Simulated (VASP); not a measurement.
Write the native input for VASP 6.6.1 that does the following.

| Item | Value |
| --- | --- |
| Task | single point |
| Functional | r2SCAN |
| Potentials or basis | VASP PAW PBE potentials, release 64 (Sn_d, Te) |
| Cutoff | 550 eV |
| k mesh | 10 × 10 × 10 |
| Occupations | gaussian, width 0.01 eV |
| Spin | no spin polarisation |
| Dipole correction | no |
| Further INCAR settings | ALGO = Normal; EDIFF = 1e-06; NBANDS = 17 |

SnTe:

```
Sn Te
1.0
     0.00000    3.20545    3.20545
     3.20545    0.00000    3.20545
     3.20545    3.20545    0.00000
Sn Te
1 1
Direct
  0.00000 0.00000 0.00000
  0.50000 0.50000 0.50000
```

The input as run:

POSCAR

```
SnTe
1.0
    0.0000000000      3.2054535093      3.2054535093
    3.2054535093      0.0000000000      3.2054535093
    3.2054535093      3.2054535093      0.0000000000
Sn Te
1 1
Direct
    0.0000000000      0.0000000000      0.0000000000
    0.5000000000      0.5000000000      0.5000000000
```

INCAR.step1

```
  PREC = Accurate
  ENCUT = 550
  ISMEAR = 0
  SIGMA = 0.01
  LREAL = False
  LASPH = True
  NELM = 120
  NBANDS = 17
  GGA = PE
  ALGO = Normal
  EDIFF = 1E-5
  LWAVE = True
  LCHARG = False
  GGA_COMPAT = False
```

INCAR.step2

```
  PREC = Accurate
  ENCUT = 550
  EDIFF = 1E-6
  ISMEAR = 0
  SIGMA = 0.01
  LREAL = False
  LASPH = True
  NELM = 120
  ALGO = Normal
  ISIF = 2
  LWAVE = False
  LCHARG = False
  METAGGA = R2SCAN
  LMIXTAU = True
  NBANDS = 17
  ISTART = 1
  GGA_COMPAT = False
```

KPOINTS

```
Automatic mesh
0
Gamma
  10 10 10
```

Potentials or basis: VASP PAW PBE potentials, release 64 (Sn_d, Te).

Run with:

```bash
$ cat potpaw_PBE.64/Sn_d/POTCAR potpaw_PBE.64/Te/POTCAR > POTCAR
$ cp INCAR.step1 INCAR
$ mpirun -np 1 vasp_std > vasp.out
$ cp INCAR.step2 INCAR
$ mpirun -np 1 vasp_std > vasp.out
```

It gave:

```json
{"Pressure": "-0.8 GPa", "Band gap on the k mesh": "0.19 eV"}
```

Caveat: semilocal functionals underestimate gaps, and a narrow one can read as zero; the PAW data sets were made with another functional, which shifts forces and pressure a little; spin-orbit coupling is left out, which moves the levels of the heavy elements.

It took 5.9 min on 1 thread of Intel Xeon 8481C, on a shared host, peak memory 0.25 GiB.
